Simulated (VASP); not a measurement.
# P (P6/mmm) in VASP: further runs

P is run at these levels: BLYP; tasks: single point.

All numbers are computed with VASP 6.6.1; they aren't measurements. Logs are shortened: lines on timing, memory, paths and dates and some standing lists are left out, and cuts for length are marked.

**1. The cell of the first run**

Symmetry: P6/mmm, No. 191, hexagonal system. The conventional cell has a = 4.922 Å, b = 4.922 Å, c = 2.650 Å, α = 90.00°, β = 90.00°, γ = 120.00°. Within 3.5 Å of P (site symmetry 6/mmm) lie 14 P at 2.65 to 3.14 Å. P (site symmetry -6m2) has 11 P at 2.65 to 3.14 Å within 3.5 Å.

This isn't the form of P at room conditions, which is orthorhombic.

**2. Single point, BLYP (18.54 Å³/atom)**

The input, INCAR:

```
SYSTEM = P
PREC     = Accurate       ! precision mode
ENCUT    = 520            ! plane-wave cutoff, eV
EDIFF    = 1E-6           ! SCF threshold, eV
ISMEAR   = -1             ! smearing method
SIGMA    = 0.1            ! smearing width, eV
LREAL    = .False.        ! projectors in reciprocal space
LASPH    = .True.         ! aspherical terms in the spheres
NELM     = 60             ! most SCF steps
ALGO     = Normal         ! electronic algorithm
ISIF     = 2              ! what is computed and relaxed
LWAVE    = .False.        ! write WAVECAR
LCHARG   = .False.        ! write CHGCAR
GGA      = B5             ! functional
ALDAX    = 1.0          
AGGAX    = 1.0          
AGGAC    = 1.0          
ALDAC    = 0.0          
NBANDS   = 14             ! bands
```

The input, KPOINTS:

```
Automatic mesh
0
Gamma
  9 9 14
  0 0 0
```

The input, POSCAR:

```
P
1.0
    4.9224565834      0.0000000000      0.0000000000
   -2.4612282917      4.2629724503      0.0000000000
    0.0000000000      0.0000000000      2.6498863077
P
3
Direct
    0.0000000000      1.0000000000      0.0000000000
    0.3333333333      0.6666666667      0.5000000000
    0.6666666667      0.3333333333      0.5000000000
```

Potentials or basis: VASP PAW PBE potentials, release 64 (P).

The run is started by

```console
$ cat potpaw_PBE.64/P/POTCAR > POTCAR
$ mpirun -np 1 vasp_std > vasp.out
```

OUTCAR:

```text
SYSTEM = P
   PREC = Accurate
   ENCUT = 520
   EDIFF = 1E-6
   ISMEAR = -1
   LREAL = .False.
   LASPH = .True.
   NELM = 60
   ISIF = 2
   GGA = B5

 ion  position               nearest neighbor table
   1  0.000  0.000  0.000-
   2  0.333  0.667  0.500-   3 2.84   3 2.84   3 2.84
   3  0.667  0.333  0.500-   2 2.84   2 2.84   2 2.84

  LATTYP: Found a hexagonal cell.
 ALAT       =     4.9224565834
 C/A-ratio  =     0.5383259888

  Lattice vectors:

 A1 = (   4.9224565834,   0.0000000000,   0.0000000000)
 A2 = (  -2.4612282917,   4.2629724503,   0.0000000000)
 A3 = (   0.0000000000,   0.0000000000,   2.6498863077)

Analysis of symmetry for initial positions (statically):
=====================================================================
 Subroutine PRICEL returns:
 Original cell was already a primitive cell.

 Routine SETGRP: Setting up the symmetry group for a
 hexagonal supercell.

 Subroutine GETGRP returns: Found 24 space group operations
 (whereof 24 operations were pure point group operations)
 out of a pool of 24 trial point group operations.

The static configuration has the point symmetry D_6h.

Analysis of symmetry for dynamics (positions and initial velocities):
=====================================================================
 Subroutine PRICEL returns:
 Original cell was already a primitive cell.

 Routine SETGRP: Setting up the symmetry group for a
 hexagonal supercell.

 Subroutine GETGRP returns: Found 24 space group operations
 (whereof 24 operations were pure point group operations)
 out of a pool of 24 trial point group operations.

The dynamic configuration has the point symmetry D_6h.

 Subroutine INISYM returns: Found 24 space group operations
 (whereof 24 operations are pure point group operations),
 and found     1 'primitive' translations

----------------------------------------------------------------------------------------

                                     Primitive cell

  volume of cell :      55.6060

  direct lattice vectors                    reciprocal lattice vectors
     4.922456583  0.000000000  0.000000000     0.203150598  0.117289053  0.000000000
    -2.461228292  4.262972450  0.000000000     0.000000000  0.234578105  0.000000000
     0.000000000  0.000000000  2.649886308     0.000000000  0.000000000  0.377374681

  length of vectors
     4.922456583  4.922456583  2.649886308     0.234578105  0.234578105  0.377374681

  position of ions in fractional coordinates (direct lattice)
     0.000000000  0.000000000  0.000000000
     0.333333333  0.666666667  0.500000000
     0.666666667  0.333333333  0.500000000

  ion indices of the primitive-cell ions
   primitive index   ion index
                 1           1
                 2           2
                 3           3

----------------------------------------------------------------------------------------

 KPOINTS: Automatic mesh

Automatic generation of k-mesh.
 Grid dimensions read from file:
 generate k-points for:    9    9   14

 Generating k-lattice:

  Cartesian coordinates                     Fractional coordinates (reciprocal lattice)
     0.022572289  0.013032117  0.000000000     0.111111111  0.000000000  0.000000000
     0.000000000  0.026064234  0.000000000     0.000000000  0.111111111  0.000000000
     0.000000000  0.000000000  0.026955334     0.000000000  0.000000000  0.071428571

  Length of vectors
     0.026064234  0.026064234  0.026955334

  Shift w.r.t. Gamma in fractional coordinates (k-lattice)
     0.000000000  0.000000000  0.000000000

 Subroutine IBZKPT returns following result:
 ===========================================

 Found     96 irreducible k-points:

 Following reciprocal coordinates:
            Coordinates               Weight
  0.000000  0.000000  0.000000      1.000000
  0.111111  0.000000  0.000000      6.000000
  0.222222  0.000000  0.000000      6.000000
  0.333333  0.000000  0.000000      6.000000
  0.444444  0.000000  0.000000      6.000000
  0.111111  0.111111  0.000000      6.000000
[... 16 lines left out ...]
  0.333333  0.222222  0.071429     24.000000
  0.333333  0.333333  0.071429      4.000000
 [... further k-points ...]
   k-points           NKPTS =     96   k-points in BZ     NKDIM =     96   number of bands    NBANDS=     14
   number of dos      NEDOS =    301   number of ions     NIONS =      3
   total plane-waves  NPLWV =  32000
   dimension x,y,z NGX =    40 NGY =   40 NGZ =   20
   dimension x,y,z NGXF=    80 NGYF=   80 NGZF=   40
   ions per type =               3
   NGX,Y,Z   is equivalent  to a cutoff of  13.51, 13.51, 12.55 a.u.
   NGXF,Y,Z  is equivalent  to a cutoff of  27.02, 27.02, 25.09 a.u.
 SYSTEM =  P
   PREC   = accura    normal or accurate (medium, high low for compatibility)
   ISTART =      0    job   : 0-new  1-cont  2-samecut
   ICHARG =      2    charge: 1-file 2-atom 10-const
   ISPIN  =      1    spin polarized calculation?
   LNONCOLLINEAR =      F non collinear calculations
   LSORBIT =      F    spin-orbit coupling
   LASPH  =      T    aspherical Exc in radial PAW
   ENCUT  =  520.0 eV  38.22 Ry    6.18 a.u.   9.15  9.15  4.93*2*pi/ulx,y,z
   NELM   =     60;   NELMIN=  2; NELMDL= -5     # of ELM steps
   EDIFF  = 0.1E-05   stopping-criterion for ELM
   LREAL  =      F    real-space projection
   EDIFFG = 0.1E-04   stopping-criterion for IOM
   NSW    =      0    number of steps for IOM
   IBRION =     -1    ionic relax: 0-MD 1-quasi-New 2-CG
   NFREE  =      0    steps in history (QN), initial steepest desc. (CG)
   ISIF   =      2    stress and relaxation
   ISYM   =      2    0-nonsym 1-usesym 2-fastsym
   POTIM  = 0.5000    time-step for ionic-motion
   TEBEG  =    0.0;   TEEND  =   0.0 temperature during run
   PSTRESS=    0.0 pullay stress
   NELECT =      15.0000    total number of electrons
   NUPDOWN=      -1.0000    fix difference up-down
   EMIN   =  10.00;   EMAX   =-10.00  energy-range for DOS
   EFERMI =   0.00;   METHOD = LEGACY
   ISMEAR =    -1;   SIGMA  =   0.10  broadening in eV -4-tet -1-fermi 0-gaus
   EFERMI_NEDOS =   21; number of points for ismear=-14 and -15
   IALGO  =     38    algorithm
   IMIX   =      4    mixing-type and parameters
     AMIX     =   0.40;   BMIX     =  1.00
     AMIX_MAG =   1.60;   BMIX_MAG =  1.00
  volume/ion in A,a.u.               =      18.54       125.08
  Fermi-wavevector in a.u.,A,eV,Ry     =   1.057787  1.998927 15.223726  1.118912
  Thomas-Fermi vector in A             =   2.193072
   LORBIT       =      0    0 simple, 1 ext, 2 COOP (PROOUT), +10 PAW based schemes
   GGA     = B5    functional components
   LHFCALC =     F    Hartree Fock is set to
   AEXX    =    0.0000 exact exchange contribution
   IVDW    =     0    specifies the selected vdW correction
   LEPSILON=     F    determine dielectric tensor
   LRPA    =     F    only Hartree local field effects (RPA)
 non-spin polarized calculation
  energy-cutoff  :      520.00
  volume of cell :       55.61
 maximum number of plane-waves:      1524
 NGX is ok and might be reduce to    40

 number of electron      14.9999999 magnetization

 Free energy of the ion-electron system (eV)
  ---------------------------------------------------
  ext. energy  EPLUGINS =         0.00000000
  ---------------------------------------------------
  free energy    TOTEN  =       -10.94303908 eV

  energy without entropy =      -10.87286818  energy(sigma->0) =      -10.90795363

 E-fermi :   6.9172     XC(G=0):  -9.7013

 val. band max:        6.9018278670   @ k =   0.4444   0.1111   0.2143
 cond. band min:       6.9200730893   @ k =   0.3333   0.0000   0.5000
 fundamental gap:      0.0182452223
 Fermi energy:         6.9172308057

 k-point     1 :       0.0000    0.0000    0.0000
  band No.  band energies     occupation
      1      -7.0217      2.00000
      2      -2.5460      2.00000
      3      -2.4555      2.00000
      4       2.6793      2.00000
      5       2.6793      2.00000
      6       2.8734      2.00000
      7       2.8734      2.00000
      8      10.7753      0.00000
      9      10.8776      0.00000
     10      10.8776      0.00000
     11      13.3579      0.00000
     12      13.3764      0.00000
     13      14.8498      0.00000
     14      17.0459      0.00000

 k-point     2 :       0.1111    0.0000    0.0000
  band No.  band energies     occupation
      1      -6.9342      2.00000
      2      -2.7234      2.00000
      3      -2.6217      2.00000
      4       2.0733      2.00000
      5       2.3584      2.00000
      6       3.6394      2.00000
      7       3.8465      2.00000
      8      10.3150      0.00000
      9      10.7105      0.00000
     10      10.8402      0.00000
     11      13.2882      0.00000
     12      13.3166      0.00000
     13      14.9500      0.00000
     14      17.1874      0.00000

 k-point     3 :       0.2222    0.0000    0.0000
  band No.  band energies     occupation
      1      -6.6733      2.00000
      2      -3.3179      2.00000
      3      -2.8895      2.00000
      4       1.5477      2.00000
      5       2.6731      2.00000
      6       4.6391      2.00000
      7       5.2957      2.00000
      8       9.0335      0.00000
      9      10.1901      0.00000
     10      11.0312      0.00000
     11      13.0465      0.00000
     12      13.2011      0.00000
     13      15.1434      0.00000
     14      17.2791      0.00000
[... 324 lines left out ...]
 k-point    23 :       0.3333    0.2222    0.0714
  band No.  band energies     occupation
      1      -5.3190      2.00000
      2      -4.6174      2.00000
      3      -3.9970      2.00000
      4       2.4168      2.00000
      5       3.6941      2.00000
      6       5.0655      2.00000
      7       8.1436      0.00001
      8       8.3899      0.00000
      9       9.0950      0.00000
     10      10.9226      0.00000
     11      11.4114      0.00000
     12      11.7819      0.00000
     13      14.2058      0.00000
     14      15.0603      0.00000

 k-point    24 :       0.3333    0.3333    0.0714
  band No.  band energies     occupation
      1      -4.7178      2.00000
      2      -4.7178      2.00000
      3      -4.6518      2.00000
      4       3.4723      2.00000
      5       3.7385      2.00000
      6       3.7385      2.00000
      7       8.7128      0.00000
      8       8.7128      0.00000
      9       9.1576      0.00000
     10      11.3249      0.00000
     11      11.3887      0.00000
     12      11.3887      0.00000
     13      14.2873      0.00000
     14      14.3832      0.00000

 [... further k-points ...]
[... 5 lines left out ...]
  --------------------------------------------------------------------------------------
  -------------------------------------------------------------------------------------
  Total       -1.9490072     -1.9490072     -2.4242726      0.0000000      0.0000000      0.0000000
  in kB      -56.1568025    -56.1568025    -69.8506380      0.0000000      0.0000000      0.0000000
  external PRESSURE =     -60.7214143 kB  Pullay stress =       0.0000000 kB

 VOLUME and BASIS-vectors are now :
 -----------------------------------------------------------------------------
  energy-cutoff  :      520.00
  volume of cell :       55.61
      direct lattice vectors                 reciprocal lattice vectors
     4.922456583  0.000000000  0.000000000     0.203150598  0.117289053  0.000000000
    -2.461228292  4.262972450  0.000000000     0.000000000  0.234578105  0.000000000
     0.000000000  0.000000000  2.649886308     0.000000000  0.000000000  0.377374681

 POSITION                                       TOTAL-FORCE (eV/Angst)
 -----------------------------------------------------------------------------------
      0.00000      0.00000      0.00000        -0.000000      0.000000     -0.000000
     -0.00000      2.84198      1.32494         0.000000      0.000000     -0.000000
      2.46123      1.42099      1.32494        -0.000000     -0.000000      0.000000
 -----------------------------------------------------------------------------------
    total drift:                                0.000000     -0.000000      0.000000

  FREE ENERGIE OF THE ION-ELECTRON SYSTEM (eV)
  ---------------------------------------------------
  free  energy   TOTEN  =       -10.9430390784 eV

  energy  without entropy=      -10.8728681840  energy(sigma->0) =      -10.90795363
```

Run time: 30 s. Hardware: 1 thread of Intel Xeon 8481C, shared host; peak memory 0.2 GiB.

Results:

```yaml
Free_energy: -10.9430 eV
Pressure: -6.1 GPa
Band_gap_on_the_k_mesh: zero (an odd number of electrons rules out a gap without spin polarisation)
```

Stress tensor (GPa, compression positive):
```
-5.62  0.00  0.00
 0.00 -5.62  0.00
 0.00  0.00 -6.99
```

Caveat: the cell stands under tension; the PAW data sets were made with another functional, which shifts forces and pressure a little; an odd number of electrons without spin polarisation forces a metal; a magnetic or distorted state may lie lower.

**3. Single point, BLYP**

This run uses another cell than the first one, of 16.55 Å³/atom.

The input, INCAR:

```
  AGGAC = 1.0
  AGGAX = 1.0
  ALDAC = 0.0
  ALDAX = 1.0
  ALGO = Normal
  EDIFF = 1E-6
  ENCUT = 500
  GGA = B5
  GGA_COMPAT = F
  ISIF = 2
  ISMEAR = -1
  LASPH = T
  LCHARG = F
  LREAL = F
  LWAVE = F
  NBANDS = 14
  NELM = 120
  PREC = Accurate
  SIGMA = 0.1
```

The input, KPOINTS:

```
k-points
0
Gamma
  8 8 12
```

The input, POSCAR:

```
P
1.0
    4.7399732064      0.0000000000      0.0000000000
   -2.3699866032      4.1049372100      0.0000000000
    0.0000000000      0.0000000000      2.5516507633
P
3
Direct
    0.0000000000      1.0000000000      0.0000000000
    0.3333333333      0.6666666667      0.5000000000
    0.6666666667      0.3333333333      0.5000000000
```

Potentials or basis: VASP PAW PBE potentials, release 64 (P).

The run is started by

```console
$ cat potpaw_PBE.64/P/POTCAR > POTCAR
$ mpirun -np 1 vasp_std > vasp.out
```

It took 44 s on 1 thread of AMD EPYC (Zen 4), shared host; peak memory 0.14 GiB.

The run converged. Its results:

| Quantity | Value |
| --- | --- |
| Free energy | -11.0933 eV |
| Pressure | 0.2 GPa |
| Band gap on the k mesh | zero (an odd number of electrons rules out a gap without spin polarisation) |

Levels at points of the mesh, in eV from the Fermi level:
| k point | band 4 | band 5 | band 6 | band 7 | band 8 | band 9 | band 10 | band 11 | band 12 | band 13 |
| --- | --- | --- | --- | --- | --- | --- | --- | --- | --- | --- |
| (0.00, 0.00, 0.00) | -4.89 | -4.89 | -4.70 | -4.70 | 4.36 | 4.63 | 4.63 | 7.49 | 7.50 | 7.95 |
| (0.50, 0.00, 0.00) | -6.75 | -1.73 | -1.56 | 0.45 | 0.77 | 1.67 | 5.74 | 5.75 | 6.52 | 7.06 |
| (0.00, 0.00, 0.50) | -4.18 | -3.76 | -3.35 | -1.85 | -1.85 | -0.23 | -0.23 | 0.73 | 0.73 | 3.88 |
| (0.50, 0.00, 0.50) | -6.20 | -5.05 | -4.33 | -2.77 | -0.90 | 1.33 | 1.98 | 2.95 | 3.80 | 7.00 |

Caveat: the PAW data sets were made with another functional, which shifts forces and pressure a little; an odd number of electrons without spin polarisation forces a metal; a magnetic or distorted state may lie lower.

The gap in the log of VASP goes by the Fermi energy; the results here count the filled bands.